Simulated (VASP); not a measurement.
Runs of VASP 6.6.1 on AlP. The structure is that of space group F-43m (No. 216), or close to it. The cells are those of the table. 

| task | cell | k mesh | smearing | gap on the mesh (eV) | pressure (GPa) | relaxed volume (Å³/atom) |
| --- | --- | --- | --- | --- | --- | --- |
| single point | a = 3.906 Å, angles 59.5°, 2 atoms | 7 × 7 × 7 | gaussian 0.2 eV | 1.71 | 0.2 | - |
| single point | a = 3.855 Å, angles 60.0°, 2 atoms | 8 × 8 × 8 | gaussian 0.02 eV | 1.57 | 2.6 | - |
| relaxation of cell and atoms | relaxed from a = 3.895 Å, angles 60.0°, 2 atoms | 8 × 8 × 8 | gaussian 0.01 eV | 1.63 | 0.0 | (b) |
| single point | a = 3.895 Å, angles 60.0°, 2 atoms | 8 × 8 × 8 | gaussian 0.02 eV | 1.63 | (c) | - |
| single point | a = 3.884 Å, angles 60.0°, 2 atoms | 7 × 7 × 7 | gaussian 0.2 eV | 1.74 | 0.6 | - |
| relaxation of cell and atoms | relaxed from a = 3.443 Å, angles 60.0°, 2 atoms | 7 × 7 × 7 | gaussian 0.2 eV | 1.76 | -0.4 | 20.97 |
| single point | a = 3.894 Å, angles 60.0°, 2 atoms | 8 × 8 × 8 | gaussian 0.02 eV | 1.63 | 0.0 | - |
| single point | a = 3.732 Å, angles 60.0°, 2 atoms | 8 × 8 × 8 | gaussian 0.02 eV | 1.36 | 13.6 | - |
| single point | a = 4.020 Å, angles 60.0°, 2 atoms | 8 × 8 × 8 | gaussian 0.02 eV | 1.79 | (a) | - |
| single point | a = 3.971 Å, angles 60.0°, 2 atoms | 8 × 8 × 8 | gaussian 0.02 eV | 1.73 | -4.3 | - |
| single point | a = 3.815 Å, angles 60.0°, 2 atoms | 8 × 8 × 8 | gaussian 0.02 eV | 1.51 | 5.7 | - |

Alike in all rows: level PBE; potentials or basis VASP PAW PBE potentials, release 64 (Al, P); no spin polarisation; cutoff (eV) 500.

Fill in the values left out.

(a) -6.5; (b) 20.86; (c) -0.1.

Caveats: the volume moved by over 15 % at a fixed basis, so the end points are rough (some runs).

A k mesh can miss the band edges.

Wall-clock times with 2 atoms in the input: PBE single point (9 runs), 10 to 17 s each; PBE cell relaxation (2 runs), 21 to 27 s each. They ran on one MPI rank of Intel Xeon 6975P-C or Intel Xeon Platinum 8259CL (Skylake/Cascade Lake). Launch command: `mpirun -np 1 vasp_std > vasp.out`. This isn't a like-for-like benchmark. The hosts were shared, so the times are rough.
